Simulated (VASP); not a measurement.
Set up this calculation in VASP 6.6.1, as the native input.

| Property | Result |
| --- | --- |
| Task | single point |
| Functional | PBE |
| Potentials or basis | VASP PAW PBE potentials, release 64 (Ti_sv) |
| Cutoff | 500 eV |
| k mesh | 14 × 14 × 14 |
| Occupations | fermi-dirac, width 0.05 eV |
| Spin | non-collinear spin, zero start, spin-orbit coupling |
| Starting moments | [[0.0, 0.0, 0.0]] μB |
| Dipole correction | no |
| Further INCAR settings | ALGO = Normal; EDIFF = 1e-06; NBANDS = 23 |

The structure of Ti lies in POSCAR:

```
Ti
1.0
    0.0000000000      2.0564785073      2.0564785073
    2.0564785073      0.0000000000      2.0564785073
    2.0564785073      2.0564785073      0.0000000000
Ti
1
Direct
    0.0000000000      0.0000000000      0.0000000000
```

One way to write it, as run:

INCAR

```
SYSTEM = Ti
PREC = Accurate
ENCUT = 500
EDIFF = 1E-6
ISMEAR = -1
SIGMA = 0.05
LREAL = .False.
LASPH = .True.
NELM = 200
ALGO = Normal
ISIF = 2
LWAVE = .False.
LCHARG = .False.
LNONCOLLINEAR = .True.
MAGMOM = 0 0 0
LORBIT = 11
LSORBIT = .True.
GGA_COMPAT = .False.
LORBMOM = .True.
LMAXMIX = 4
GGA = PE
NBANDS = 23
```

KPOINTS

```
regular mesh
0
Gamma
  14 14 14
  0 0 0
```

Potentials or basis: VASP PAW PBE potentials, release 64 (Ti_sv).

Run with:

```console
$ cat potpaw_PBE.64/Ti_sv/POTCAR > POTCAR
$ mpirun -np 1 vasp_ncl > vasp.out
```

Results of the run:

* Pressure: -0.4 GPa
* Net moment: 0.00 μB per cell
* Valence electrons inside the program's atomic spheres: Ti 10.25

Run time: 89 s on 1 thread of Intel Xeon 6975P-C, with other jobs on the host, peak memory 0.23 GiB.
